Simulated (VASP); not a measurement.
A run of VASP 6.6.1 is set up as follows.

INCAR

```
SYSTEM = RbSnI6
ALGO     = Normal         ! electronic algorithm
EDIFF    = 1E-6           ! SCF threshold, eV
ENCUT    = 400            ! plane-wave cutoff, eV
GGA      = PE             ! functional
GGA_COMPAT= .False.      
ISIF     = 2              ! what is computed and relaxed
ISMEAR   = -1             ! smearing method
LASPH    = .True.         ! aspherical terms in the spheres
LCHARG   = .False.        ! write CHGCAR
LREAL    = .False.        ! projectors in reciprocal space
LWAVE    = .False.        ! write WAVECAR
NBANDS   = 42             ! bands
NELM     = 120            ! most SCF steps
PREC     = Accurate       ! precision mode
SIGMA    = 0.05           ! smearing width, eV
```

KPOINTS

```
k-points
0
Gamma
  2 3 2
  0 0 0
```

File POSCAR:

```
RbSnI6
1.0
    0.0568230000      5.8598250000      5.7185080000
    5.7252470000      0.1728700000      5.6024610000
    5.8183490000      5.8368790000      0.0797690000
Sn Rb I
1 1 6
Direct
    0.0038017577      0.9892152955      0.0024634256
    0.7494075344      0.7492442162      0.7678862534
    0.7955867507      0.2345640613      0.2282565356
    0.2365308052      0.7575906127      0.2324316104
    0.2383059461      0.7680401504      0.7504362791
    0.7282846815      0.2702369503      0.7522376864
    0.2256974955      0.2403466361      0.7645502760
    0.7540925234      0.7398996183      0.2705451547
```

Potentials or basis: VASP PAW PBE potentials, release 64 (Sn_d, Rb_sv, I).

The run is started by

```bash
$ cat potpaw_PBE.64/Sn_d/POTCAR potpaw_PBE.64/Rb_sv/POTCAR potpaw_PBE.64/I/POTCAR > POTCAR
$ mpirun -np 1 vasp_std > vasp.out
```

(1) Estimate the largest force.

(2) Predict the band gap on the k mesh.

(3) Estimate the pressure.

## Answers

(1) 2.092 eV/Å.

(2) zero (an odd number of electrons rules out a gap without spin polarisation).

(3) 3.1 GPa.

Caveat: the k points lie up to 0.47 Å⁻¹ apart, too coarse for converged energies and pressures of a metal; spin-orbit coupling is left out, which moves the levels of the heavy elements; an odd number of electrons without spin polarisation forces a metal; a magnetic or distorted state may lie lower.

The PBE single point behind this (8 atoms in its input) took 4 min (wall time) on one MPI rank of Intel Xeon 8481C. The host was shared with other jobs.
